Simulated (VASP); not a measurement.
Here is a VASP 6.6.1 calculation.

Contents of POSCAR:

```
LiTlSe2
1.0
    4.2639248130      0.0000000000      0.0000000000
    0.0000000000      4.2639248130      0.0000000000
    0.0000000000      0.0000000000      5.9802485926
Li Se Tl
1 2 1
Direct
    0.0000000000      0.0000000000      0.0000000000
    0.0000000000      0.5000000000      0.2292133967
    0.5000000000      0.0000000000      0.7707866033
    0.5000000000      0.5000000000      0.5000000000
```

INCAR.step1

```
SYSTEM = LiTlSe2
ALGO = Normal
EDIFF = 1E-5
ENCUT = 650
GGA = PE
GGA_COMPAT = .False.
ISIF = 2
ISMEAR = 0
LASPH = .True.
LCHARG = .False.
LREAL = .False.
LWAVE = .True.
NBANDS = 22
NELM = 120
PREC = Accurate
SIGMA = 0.01
```

INCAR.step2

```
SYSTEM = LiTlSe2
ALGO = Normal
EDIFF = 1E-6
ENCUT = 650
GGA = PE
GGA_COMPAT = .False.
HFSCREEN = 0.2079
ISIF = 2
ISMEAR = 0
ISTART = 1
LASPH = .True.
LCHARG = .False.
LHFCALC = .True.
LREAL = .False.
LWAVE = .False.
NBANDS = 22
NELM = 120
PREC = Accurate
PRECFOCK = Normal
SIGMA = 0.01
```

The input KPOINTS:

```
k-points
0
Gamma
  4 4 2
  0 0 0
```

Potentials or basis: VASP PAW PBE potentials, release 64 (Li_sv, Se, Tl_d).

Launch:

```sh
$ cat potpaw_PBE.64/Li_sv/POTCAR potpaw_PBE.64/Se/POTCAR potpaw_PBE.64/Tl_d/POTCAR > POTCAR
$ cp INCAR.step1 INCAR
$ mpirun -np 1 vasp_std > vasp.out
$ cp INCAR.step2 INCAR
$ mpirun -np 1 vasp_std > vasp.out
```

Task: What does it give for the band gap on the k mesh?

Result: 1.17 eV.

Task: What does it give for the largest force?

Result: 0.123 eV/Å.

Task: Estimate the pressure.

Result: -0.4 GPa.

Forces on the atoms (eV/Å):
```
Li   0.000  0.000  0.000
Se   0.000  0.000  0.123
Se   0.000  0.000 -0.123
Tl   0.000  0.000  0.000
```

Caveat: the k points lie up to 0.53 Å⁻¹ apart; the PAW data sets were made with another functional, which shifts forces and pressure a little; spin-orbit coupling is left out, which moves the levels of the heavy elements. A k mesh can miss the band edges.

A run of the HSE06 single point behind this (4 atoms in its input) took 31 min (wall time) on one MPI rank of AMD EPYC 7R43 (Zen 3). The host was shared, so the time is rough.
